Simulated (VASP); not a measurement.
Crystal: InSb.

```
In Sb
1.0
     0.10315    3.28428    3.28428
     3.28428    0.10315    3.28428
     3.28428    3.28428    0.10315
In Sb
1 1
Direct
  0.00261 0.00261 0.00261
  0.24739 0.24739 0.24739
```

This cell differs from its parent crystal: epitaxial 111 strain -3.0%.

Base run:

```yaml
Program: VASP 6.6.1
Functional: r2SCAN
Potentials_or_basis: VASP PAW PBE potentials, release 64 (In_d, Sb_d_GW)
Cutoff: 550 eV
k_mesh: 6 × 6 × 6
Occupations: fermi-dirac, width 0.02 eV
Spin: no spin polarisation
```

Its results: band gap on the k mesh 0.10 eV; pressure 2.0 GPa.

Task: The run is repeated on the same cell with these changes: functional from r2SCAN to HSE06; cutoff from 550 eV to 400 eV; k mesh from 6 × 6 × 6 to 4 × 4 × 4. What comes out?

Result: Band gap on the k mesh 0.39 eV; pressure 1.8 GPa.

Several settings changed at once.

Caveats: some runs use coarse meshes; the PAW data sets were made with another functional, which shifts forces and pressure a little; spin-orbit coupling is left out, which moves the levels of the heavy elements; semilocal functionals underestimate gaps, and a narrow one can read as zero (at least some runs).

A k mesh can miss the band edges.

Wall time of the runs with 2 atoms in the input: r2SCAN single point, 1.8 min; HSE06 single point, 20 min. They ran on one MPI rank of Intel Xeon 6975P-C (Granite Rapids). Launch command: `mpirun -np 1 vasp_std > vasp.out`. The times give a sense of scale, and aren't a controlled comparison. The hosts were shared, so the times are rough.
